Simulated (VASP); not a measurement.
Write the native input for VASP 6.6.1 that does the following.

| Quantity | Value |
| --- | --- |
| Task | single point |
| Functional | LDA |
| Potentials or basis | VASP PAW LDA potentials, release 64 (Ta_sv_GW, N) |
| Cutoff | 700 eV |
| k mesh | 18 × 18 × 10 |
| Occupations | gaussian, width 0.15 eV |
| Spin | no spin polarisation |
| Dipole correction | no |
| Further INCAR settings | ALGO = Normal; EDIFF = 1e-06; NBANDS = 22 |

The structure of Ta2N lies in POSCAR:

```
Ta2N
1.0
    3.1165908611      0.0000000000      0.0000000000
   -1.5582954306      2.6990468589      0.0000000000
    0.0000000000      0.0000000000      4.4972406126
Ta N
2 1
Direct
    0.6666666667      0.3333333333      0.7466885012
    0.3333333333      0.6666666667      0.2533114988
    0.0000000000      0.0000000000      0.0000000000
```

The input as run:

INCAR

```
PREC = Accurate ; ENCUT = 700
EDIFF = 1E-6 ; ISMEAR = 0
SIGMA = 0.15 ; LREAL = F
LASPH = T ; NELM = 120
ALGO = Normal ; ISIF = 2
LWAVE = F ; LCHARG = F
GGA = CA ; NBANDS = 22
GGA_COMPAT = F
```

KPOINTS

```
Automatic mesh
0
Gamma
  18 18 10
```

Potentials or basis: VASP PAW LDA potentials, release 64 (Ta_sv_GW, N).

Run with:

```console
$ cat potpaw_LDA.64/Ta_sv_GW/POTCAR potpaw_LDA.64/N/POTCAR > POTCAR
$ mpirun -np 1 vasp_std > vasp.out
```

Results of the run:

```yaml
Pressure: 10.8 GPa
Largest_force: 0.388 eV/Å
Band_gap_on_the_k_mesh: zero (an odd number of electrons rules out a gap without spin polarisation)
```

Caveat: the stress differs along the axes, from 4 to 25 GPa; spin-orbit coupling is left out, which moves the levels of the heavy elements.

Wall time 5.9 min on 1 thread of Intel(R) Xeon(R) Platinum 8488C (Sapphire Rapids), with other jobs on the host, peak memory 0.49 GiB.
